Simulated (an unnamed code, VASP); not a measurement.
**Cd3HgS4 in VASP and in the unnamed code**

File INCAR:

```
SYSTEM = Cd3HgS4
PREC = Accurate
ENCUT = 520
EDIFF = 1E-6
ISMEAR = 0
SIGMA = 0.1
LREAL = .False.
LASPH = .True.
NELM = 100
ALGO = Normal
ISIF = 2
LWAVE = .False.
LCHARG = .True.
GGA = PE
LELF = .True.
LVHAR = .True.
NBANDS = 46
```

KPOINTS

```
regular mesh
0
Gamma
  4 4 4
  0 0 0
```

File POSCAR:

```
Cd3HgS4
1.0
   -2.8918208000      2.8918208000      5.7836415900
    2.8918208000     -2.8918208000      5.7836415900
    2.8918208000      2.8918208000     -5.7836415900
Cd Hg S
3 1 4
Direct
    0.0000000000      0.0000000000      0.0000000000
    0.2500000000      0.7500000000      0.5000000000
    0.7500000000      0.2500000000      0.5000000000
    0.5000000000      0.5000000000      0.0000000000
    0.8750000000      0.8750000000      0.5000000000
    0.3750000000      0.3750000000      0.5000000000
    0.1250000000      0.6250000000      0.0000000000
    0.6250000000      0.1250000000      0.0000000000
```

Input for the unnamed code:

```yaml
crystal:
  lattice:
    - [-2.8918208, 2.8918208, 5.78364159]
    - [2.8918208, -2.8918208, 5.78364159]
    - [2.8918208, 2.8918208, -5.78364159]
  atoms:
    - { symbol: Cd, position: [0.0, 0.0, 0.0] }
    - { symbol: Cd, position: [0.25, 0.75, 0.5] }
    - { symbol: Cd, position: [0.75, 0.25, 0.5] }
    - { symbol: Hg, position: [0.5, 0.5, 0.0] }
    - { symbol: S, position: [0.875, 0.875, 0.5] }
    - { symbol: S, position: [0.375, 0.375, 0.5] }
    - { symbol: S, position: [0.125, 0.625, 0.0] }
    - { symbol: S, position: [0.625, 0.125, 0.0] }
basis:
  ecutwfc: 420
kpoints:
  mp_grid: { grid: [4, 4, 4] }
hamiltonian:
  xc: pbe
scf:
  occupations: { method: gaussian, width: 0.1 }
  lower_state_search: "off"
output:
  forces: true
  stress: true
  eigenvalues: true
```

Alike in both runs: task single point; functional PBE; k mesh 4 × 4 × 4; occupations gaussian, width 0.1 eV; no spin polarisation.

|  | VASP | unnamed code |
| --- | --- | --- |
| version | VASP 6.6.1 | unnamed code |
| potentials or method | VASP PAW PBE potentials, release 64 (Cd, Hg, S) | scalar-relativistic, plane waves, PAW |
| plane-wave cutoff (eV) | 520 | 420 |
| valence electrons in the cell | 72 | 104 |

|  | VASP | unnamed code | unnamed code less VASP |
| --- | --- | --- | --- |
| gap on the k mesh at the Fermi level (eV) | 0.78 | 0.78 | +0.001 |
| least direct gap on the mesh (eV) | 0.78 | 0.78 | +0.001 |
| pressure (GPa) | 5.9 | 5.2 | -0.75 |
| rms of the force components (eV/Å) | 0.083 | 0.083 | -0.0006 |

Atom by atom the forces differ by 0.001 eV/Å (rms over components). With one functional, cell and mesh, what is left measures potentials, basis and numerics. VASP's potentials hold 72 valence electrons a cell and the unnamed code's 104, so a difference there can come from the potentials and not from the codes.

Neither program's run includes spin-orbit coupling.

Time and hardware:

|  | VASP | unnamed code |
| --- | --- | --- |
| wall time | not given | 10 s |
| run on | 1 core | 1 thread |
| processor | AMD EPYC 9R45 (Zen 5) | Arm Neoverse V2 |
| launch command | `mpirun -np 1 vasp_std > vasp.out` | `dft run input.yaml --threads 1 --pin off --max-ram 2560MiB --backend cpu --events-out ev --progress --plain --runs-dir out` |

Each time is that of a single run on a host shared with other jobs, which can slow it. A run may also have computed things that aren't shown. The unnamed code was a development build. These times show the scale of the cost.
